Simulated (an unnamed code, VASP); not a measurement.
## Two plane-wave programs on ZrO2

```
CELL_PARAMETERS angstrom
3.60110 0.00000 0.00000
0.00000 3.60110 0.00000
0.00000 0.00000 5.23008
ATOMIC_POSITIONS crystal
Zr 0.75000 0.25000 0.75000
Zr 0.25000 0.75000 0.25000
O 0.25000 0.25000 0.05362
O 0.25000 0.25000 0.55362
O 0.75000 0.75000 0.94638
O 0.75000 0.75000 0.44638
```

Alike in both runs: functional r2SCAN; k mesh 6 × 6 × 6; occupations gaussian, width 0.02 eV; no spin polarisation.

The unnamed code relaxed the structure, and its values are those at the end. VASP's run is a single point on that final structure, the one shown.

|  | VASP | unnamed code |
| --- | --- | --- |
| version | VASP 6.6.1 | unnamed code |
| potentials or method | VASP PAW PBE potentials, release 64 (Zr_sv, O) | scalar-relativistic, plane waves, PAW |
| plane-wave cutoff (eV) | 660 | 500 |
| valence electrons in the cell | 48 | 48 |

VASP gave:

```
gap on the k mesh at the Fermi level (eV) : 4.61
least direct gap on the mesh (eV)         : 4.70
pressure (GPa)                            : 0.2
rms of the force components (eV/Å)        : 0.015
```

What did the unnamed code give for the same quantities?

gap on the k mesh at the Fermi level (eV): 4.63; least direct gap on the mesh (eV): 4.72; pressure (GPa): 0.0; rms of the force components (eV/Å): 0.000.

VASP's potentials were made for PBE, not for r2SCAN.

Run times:

- unnamed code: 24 s of wall time on 2 threads of an AMD EPYC 7R13 (Zen 3), started by `dft run input.yaml --threads 2 --pin off --max-ram 22528MiB --backend cpu --events-out ev --progress --plain --runs-dir out`.

Each time is that of a single run on a host shared with other jobs, which can slow it. The unnamed code's time covers its whole relaxation, of 7 steps. The unnamed code was a development build.
